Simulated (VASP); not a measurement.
# Sn2GeTe4 (I422) in VASP: single point with PBE

Aim: the single point of Sn2GeTe4 with PBE.

Everything below comes from runs of VASP 6.6.1. Logs are shortened: lines on timing, memory, paths and dates and some standing lists are left out, and cuts for length are marked.

### Step 1. The cell of the first run

It takes space group I422 (No. 97, tetragonal). Conventional cell: a = 8.120 Å, b = 8.120 Å, c = 7.159 Å, α = 90.00°, β = 90.00°, γ = 90.00°. Within 3.9 Å of Sn (site symmetry 222) lie 8 Te at 2.92 to 3.87 Å and 2 Sn at 3.58 Å. Ge (site symmetry 422) has 8 Te at 3.43 Å and 4 Sn at 4.06 Å within 4.5 Å. Te (site symmetry 2) has 4 Sn at 2.92 to 3.87 Å and 2 Ge at 3.43 Å and 2 Te at 3.75 Å within 3.9 Å.

The cell was generated, and may not be a known phase.

### Step 2. Single point, PBE

Contents of INCAR:

```
PREC     = Accurate       # precision mode
ENCUT    = 500            # plane-wave cutoff, eV
EDIFF    = 1E-6           # SCF threshold, eV
ISMEAR   = 0              # smearing method
SIGMA    = 0.2            # smearing width, eV
LREAL    = F              # projectors in reciprocal space
LASPH    = T              # aspherical terms in the spheres
NELM     = 120            # most SCF steps
ALGO     = Normal         # electronic algorithm
ISIF     = 2              # what is computed and relaxed
LWAVE    = F              # write WAVECAR
LCHARG   = F              # write CHGCAR
GGA      = PE             # functional
NBANDS   = 42             # bands
GGA_COMPAT= F
```

Contents of KPOINTS:

```
regular mesh
0
Gamma
  3 3 3
```

Contents of POSCAR:

```
Sn2GeTe4
1.0
   -4.0600901274      4.0600901274      3.5795910954
    4.0600901274     -4.0600901274      3.5795910954
    4.0600901274      4.0600901274     -3.5795910954
Sn Ge Te
2 1 4
Direct
    0.5000000000      0.0000000000      0.5000000000
    0.0000000000      0.5000000000      0.5000000000
    0.0000000000      0.0000000000      0.0000000000
    0.9513031249      0.0486968751      0.5000000000
    0.0486968751      0.5486968751      0.0973937501
    0.4513031249      0.9513031249      0.9026062499
    0.5486968751      0.4513031249      0.5000000000
```

Potentials or basis: VASP PAW PBE potentials, release 64 (Sn_d, Ge_d, Te).

Started as:

```
> cat potpaw_PBE.64/Sn_d/POTCAR potpaw_PBE.64/Ge_d/POTCAR potpaw_PBE.64/Te/POTCAR > POTCAR
> mpirun -np 1 vasp_std > vasp.out
```

OUTCAR:

```text
PREC = Accurate
   ENCUT = 500
   EDIFF = 1E-6
   ISMEAR = 0
   LREAL = F
   LASPH = T
   NELM = 120
   ISIF = 2
   GGA = PE

 ion  position               nearest neighbor table
   1  0.500  0.000  0.500-   4 2.92   7 2.92   5 2.92   6 2.92   2 3.58   2 3.58
   2  0.000  0.500  0.500-   4 2.92   7 2.92   6 2.92   5 2.92   1 3.58   1 3.58
   3  0.000  0.000  0.000-
   4  0.951  0.049  0.500-   1 2.92   2 2.92
   5  0.049  0.549  0.097-   1 2.92   2 2.92
   6  0.451  0.951  0.903-   2 2.92   1 2.92
   7  0.549  0.451  0.500-   1 2.92   2 2.92

  LATTYP: Found a body centered tetragonal cell.
 ALAT       =     8.1201802548
 C/A-ratio  =     0.8816531119

  Lattice vectors:

 A1 = (  -4.0600901274,   4.0600901274,   3.5795910954)
 A2 = (   4.0600901274,  -4.0600901274,   3.5795910954)
 A3 = (   4.0600901274,   4.0600901274,  -3.5795910954)

Analysis of symmetry for initial positions (statically):
=====================================================================
 Subroutine PRICEL returns:
 Original cell was already a primitive cell.

 Routine SETGRP: Setting up the symmetry group for a
 body centered tetragonal supercell.

 Subroutine GETGRP returns: Found  8 space group operations
 (whereof  8 operations were pure point group operations)
 out of a pool of 16 trial point group operations.

The static configuration has the point symmetry D_4 .

Analysis of symmetry for dynamics (positions and initial velocities):
=====================================================================
 Subroutine PRICEL returns:
 Original cell was already a primitive cell.

 Routine SETGRP: Setting up the symmetry group for a
 body centered tetragonal supercell.

 Subroutine GETGRP returns: Found  8 space group operations
 (whereof  8 operations were pure point group operations)
 out of a pool of 16 trial point group operations.

The dynamic configuration has the point symmetry D_4 .

 Subroutine INISYM returns: Found  8 space group operations
 (whereof  8 operations are pure point group operations),
 and found     1 'primitive' translations

----------------------------------------------------------------------------------------

                                     Primitive cell

  volume of cell :     236.0287
[... 80 lines left out ...]
   EDIFF  = 0.1E-05   stopping-criterion for ELM
   LREAL  =      F    real-space projection
   EDIFFG = 0.1E-04   stopping-criterion for IOM
   NSW    =      0    number of steps for IOM
   IBRION =     -1    ionic relax: 0-MD 1-quasi-New 2-CG
   NFREE  =      0    steps in history (QN), initial steepest desc. (CG)
   ISIF   =      2    stress and relaxation
   ISYM   =      2    0-nonsym 1-usesym 2-fastsym
   POTIM  = 0.5000    time-step for ionic-motion
   TEBEG  =    0.0;   TEEND  =   0.0 temperature during run
   PSTRESS=    0.0 pullay stress
   NELECT =      66.0000    total number of electrons
   NUPDOWN=      -1.0000    fix difference up-down
   EMIN   =  10.00;   EMAX   =-10.00  energy-range for DOS
   EFERMI =   0.00;   METHOD = LEGACY
   ISMEAR =     0;   SIGMA  =   0.20  broadening in eV -4-tet -1-fermi 0-gaus
   EFERMI_NEDOS =   21; number of points for ismear=-14 and -15
   IALGO  =     38    algorithm
   IMIX   =      4    mixing-type and parameters
     AMIX     =   0.40;   BMIX     =  1.00
     AMIX_MAG =   1.60;   BMIX_MAG =  1.00
  volume/ion in A,a.u.               =      33.72       227.54
  Fermi-wavevector in a.u.,A,eV,Ry     =   1.070536  2.023019 15.592917  1.146047
  Thomas-Fermi vector in A             =   2.206249
   LORBIT       =      0    0 simple, 1 ext, 2 COOP (PROOUT), +10 PAW based schemes
   GGA     = PE    functional components
   LHFCALC =     F    Hartree Fock is set to
   AEXX    =    0.0000 exact exchange contribution
   IVDW    =     0    specifies the selected vdW correction
   LEPSILON=     F    determine dielectric tensor
   LRPA    =     F    only Hartree local field effects (RPA)
 non-spin polarized calculation
 Gauss-broadening in eV      SIGMA  =   0.20
  energy-cutoff  :      500.00
  volume of cell :      236.03
 maximum number of plane-waves:      6009
 NGX is ok and might be reduce to    50

 number of electron      66.0000019 magnetization

 Free energy of the ion-electron system (eV)
  ---------------------------------------------------
  ext. energy  EPLUGINS =         0.00000000
  ---------------------------------------------------
  free energy    TOTEN  =       -24.56537196 eV

  energy without entropy =      -24.51874031  energy(sigma->0) =      -24.54205614

 E-fermi :   5.3155     XC(G=0):  -8.9766

 val. band max:        5.1456698821   @ k =   0.3333   0.0000  -0.0000
 cond. band min:       5.3380631367   @ k =  -0.3333   0.3333   0.0000
 fundamental gap:      0.1923932546
 Fermi energy:         5.3155361741

 k-point     1 :       0.0000    0.0000    0.0000
  band No.  band energies     occupation
      1     -20.2744      2.00000
      2     -20.2649      2.00000
      3     -20.2649      2.00000
      4     -20.2406      2.00000
      5     -20.2401      2.00000
      6     -16.4855      2.00000
[... 259 lines left out ...]
     41       7.9872      0.00000
     42       8.1685      0.00000

------------------------ aborting loop because EDIFF is reached ----------------------------------------

  FORCE on cell =-STRESS in cart. coord.  units (eV):
  Direction    XX          YY          ZZ          XY          YZ          ZX
  --------------------------------------------------------------------------------------
  -------------------------------------------------------------------------------------
  Total       -0.9263537     -0.9263537      0.8671610      0.0000000      0.0000000      0.0000000
  in kB       -6.2881464     -6.2881464      5.8863429      0.0000000      0.0000000      0.0000000
  external PRESSURE =      -2.2299833 kB  Pullay stress =       0.0000000 kB

 VOLUME and BASIS-vectors are now :
 -----------------------------------------------------------------------------
  energy-cutoff  :      500.00
  volume of cell :      236.03
      direct lattice vectors                 reciprocal lattice vectors
    -4.060090127  4.060090127  3.579591095     0.000000000  0.123149976  0.139680759
     4.060090127 -4.060090127  3.579591095     0.123149976  0.000000000  0.139680759
     4.060090127  4.060090127 -3.579591095     0.123149976  0.123149976  0.000000000

 POSITION                                       TOTAL-FORCE (eV/Angst)
 -----------------------------------------------------------------------------------
      0.00000      4.06009      0.00000        -0.000000      0.000000     -0.000000
      4.06009      0.00000      0.00000        -0.000000      0.000000     -0.000000
      0.00000      0.00000      0.00000        -0.000000      0.000000     -0.000000
     -1.63462      5.69471      1.78980        -0.013331      0.013331      0.000000
      2.42547     -1.63462      1.78980        -0.013331     -0.013331     -0.000000
      5.69471      1.63462      1.78980         0.013331      0.013331     -0.000000
      1.63462      2.42547      1.78980         0.013331     -0.013331      0.000000
 -----------------------------------------------------------------------------------
    total drift:                               -0.000000      0.000000     -0.000000

  FREE ENERGIE OF THE ION-ELECTRON SYSTEM (eV)
  ---------------------------------------------------
  free  energy   TOTEN  =       -24.5653719612 eV

  energy  without entropy=      -24.5187403131  energy(sigma->0) =      -24.54205614
```

Run time: 97 s. Hardware: 1 thread of Intel Xeon 8481C, shared host; peak memory 0.37 GiB.

Results:

- Free energy: -24.5654 eV
- Pressure: -0.2 GPa
- Largest force: 0.019 eV/Å
- Band gap on the k mesh: zero (bands 33 and 34 overlap by 0.62 eV)

Forces on the atoms (eV/Å):
```
Sn   0.000  0.000  0.000
Sn   0.000  0.000  0.000
Ge   0.000  0.000  0.000
Te  -0.013  0.013  0.000
Te  -0.013 -0.013  0.000
Te   0.013  0.013  0.000
Te   0.013 -0.013  0.000
```

Stress tensor (GPa, compression positive):
```
-0.63  0.00  0.00
 0.00 -0.63  0.00
 0.00  0.00  0.59
```

Levels at points of the mesh, in eV from the Fermi level:
| k point | band 30 | band 31 | band 32 | band 33 | band 34 | band 35 | band 36 | band 37 |
| --- | --- | --- | --- | --- | --- | --- | --- | --- |
| (0.00, 0.00, 0.00) | -1.65 | -0.93 | -0.47 | 0.39 | 1.49 | 2.39 | 2.39 | 2.56 |

Caveat: the k points lie up to 0.39 Å⁻¹ apart, too coarse for converged energies and pressures of a metal; spin-orbit coupling is left out, which moves the levels of the heavy elements.

The gap in the log of VASP goes by the Fermi energy; the results here count the filled bands.